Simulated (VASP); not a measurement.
A run of VASP 6.6.1 is set up as follows.

POSCAR

```
SiC
1.0
    0.0000000000      2.1037000000      2.1037000000
    2.1037000000      0.0000000000      2.1037000000
    2.1037000000      2.1037000000      0.0000000000
Si C
1 1
Direct
    0.0000000000      0.0000000000      0.0000000000
    0.2720000000      0.2500000000      0.2360000000
```

The input INCAR.step1:

```
SYSTEM = SiC
ALGO = Normal
EDIFF = 1E-5
ENCUT = 520
GGA = PE
GGA_COMPAT = .False.
ISIF = 2
ISMEAR = 0
LASPH = .True.
LCHARG = .False.
LREAL = .False.
LWAVE = .True.
NBANDS = 11
NELM = 120
PREC = Accurate
SIGMA = 0.01
```

The input INCAR.step2:

```
SYSTEM = SiC
AEXX = 0.25
ALGO = Normal
EDIFF = 1E-6
ENCUT = 520
GGA = PE
GGA_COMPAT = .False.
ISIF = 2
ISMEAR = 0
ISTART = 1
LASPH = .True.
LCHARG = .False.
LHFCALC = .True.
LREAL = .False.
LWAVE = .False.
NBANDS = 11
NELM = 120
PREC = Accurate
PRECFOCK = Normal
SIGMA = 0.01
```

KPOINTS

```
k-points
0
Gamma
  2 2 2
  0 0 0
```

Potentials or basis: VASP PAW PBE potentials, release 64 (Si, C).

Command:

```sh
$ cat potpaw_PBE.64/Si/POTCAR potpaw_PBE.64/C/POTCAR > POTCAR
$ cp INCAR.step1 INCAR
$ mpirun -np 1 vasp_std > vasp.out
$ cp INCAR.step2 INCAR
$ mpirun -np 1 vasp_std > vasp.out
```

Q: Predict the band gap on the k mesh.

A: 2.81 eV, indirect (least direct gap 6.70 eV).

Q: Estimate the pressure.

A: 37.6 GPa.

Q: What does it give for the largest force?

A: 1.586 eV/Å.

Stress tensor (GPa, compression positive):
```
37.61 -4.26 -2.04
-4.26 37.75  2.91
-2.04  2.91 37.32
```

Caveat: the k points lie up to 1.29 Å⁻¹ apart; the PAW data sets were made with another functional, which shifts forces and pressure a little. A k mesh can miss the band edges.

Run time: the PBE0 single point behind this (2 atoms in its input) took 22 s (wall time) on one MPI rank of Intel Xeon 8259CL. The host was shared with other jobs.
